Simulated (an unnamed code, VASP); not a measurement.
## KBr in VASP and in the unnamed code

```
K Br
1.0
     3.76605    0.00000    0.00000
     0.00000    3.76605    0.00000
     0.00000    0.00000    7.53210
K Br
2 2
Direct
  0.00000 0.00000 0.00000
  0.00000 0.00000 0.50000
  0.44183 0.50000 0.25000
  0.55817 0.50000 0.75000
```

Change from the starting cell: mode 4 frozen in at -0.223 Å, equal normal strain along x, y and z -0.0167.

Alike in both runs: task single point; functional LDA; k mesh 6 × 6 × 4; occupations gaussian, width 0.05 eV; no spin polarisation.

|  | VASP | unnamed code |
| --- | --- | --- |
| version | VASP 6.6.1 | unnamed code |
| potentials or method | VASP PAW LDA potentials, release 64 (K_sv, Br) | scalar-relativistic, plane waves, PAW |
| plane-wave cutoff (eV) | 520 | 420 |
| valence electrons in the cell | 32 | 32 |

|  | VASP | unnamed code | unnamed code less VASP |
| --- | --- | --- | --- |
| gap on the k mesh at the Fermi level (eV) | 4.25 | 4.24 | -0.011 |
| least direct gap on the mesh (eV) | 4.55 | 4.53 | -0.012 |
| pressure (GPa) | 2.0 | 1.8 | -0.14 |
| traceless stress, the component that is largest in VASP (GPa) | 0.18 | 0.18 | -0.006 |
| rms of the force components (eV/Å) | 0.125 | 0.121 | -0.0038 |

LDA's correlation is that of Perdew and Zunger in VASP and of Perdew and Wang (1992) in the unnamed code. Atom by atom the forces differ by 0.004 eV/Å (rms over components).

Cost of the runs:

|  | VASP | unnamed code |
| --- | --- | --- |
| wall time | not given | 5.4 s |
| run on | 1 core | 1 thread |
| processor | Intel Xeon 8259CL | Arm Neoverse V1 |
| launch command | `mpirun -np 1 vasp_std > vasp.out` | `dft run input.yaml --threads 1 --pin off --max-ram 2048MiB --backend cpu --events-out ev --progress --plain --runs-dir out` |

Each time is that of a single run on a host shared with other jobs, which can slow it. A time includes anything else that the run computed. The unnamed code was a development build. These times show the scale of the cost.
